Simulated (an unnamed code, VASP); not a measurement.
# Two plane-wave programs on Zr

File INCAR:

```
SYSTEM = Zr
  PREC = Accurate
  ENCUT = 500
  EDIFF = 1E-6
  ISMEAR = 0
  SIGMA = 0.1
  LREAL = .False.
  LASPH = .True.
  NELM = 120
  ALGO = Normal
  ISIF = 2
  LWAVE = .False.
  LCHARG = .False.
  GGA = PS
  NBANDS = 12
  GGA_COMPAT = .False.
```

File KPOINTS:

```
regular mesh
0
Gamma
  15 15 15
  0 0 0
```

Contents of POSCAR:

```
Zr
1.0
   -1.6892549000      1.6892549000      1.6892549000
    1.7616549000     -1.7616549000      1.8340549000
    1.7616549000      1.8340549000     -1.7616549000
Zr
1
Direct
    0.0000000000      0.0000000000      0.0000000000
```

Input for the unnamed code:

```yaml
crystal:
  lattice:
    - [-1.6892549, 1.6892549, 1.6892549]
    - [1.7616549, -1.7616549, 1.8340549]
    - [1.7616549, 1.8340549, -1.7616549]
  atoms:
    - { symbol: Zr, position: [0.0, 0.0, 0.0] }
basis:
  ecutwfc: 420
kpoints:
  mp_grid: { grid: [15, 15, 15] }
hamiltonian:
  xc: pbesol
scf:
  occupations: { method: gaussian, width: 0.1 }
output:
  forces: true
  stress: true
  eigenvalues: true
```

Alike in both runs: task single point; functional PBEsol; k mesh 15 × 15 × 15; occupations gaussian, width 0.1 eV; no spin polarisation.

```csv
,VASP,unnamed code
version,VASP 6.6.1,unnamed code
potentials or method,"VASP PAW PBE potentials, release 64 (Zr_sv)","scalar-relativistic, plane waves, PAW"
plane-wave cutoff (eV),500,420
valence electrons in the cell,12,12
```

The unnamed code gave:

```
gap on the k mesh at the Fermi level (eV)                     : none
pressure (GPa)                                                : -0.2
traceless stress, the component that is largest in VASP (GPa) : -0.79
```

Q: Estimate VASP's values.

A: gap on the k mesh at the Fermi level (eV): none; pressure (GPa): -0.1; traceless stress, the component that is largest in VASP (GPa): -0.81.

VASP's potentials were made for PBE, not for PBEsol. A gap of «none» marks a metal or a gap that the smearing closes.

Cost of the runs:

- unnamed code: 9.2 s of wall time on 1 thread (processor not recorded), started by `dft run input.yaml --threads 1 --pin off --max-ram 1331MiB --backend cpu --events-out ev --progress --plain --runs-dir out`.

Each run was timed once on a shared host, so it is rough. A time includes anything else that the run computed. The unnamed code was a development build. These times show the scale of the cost.
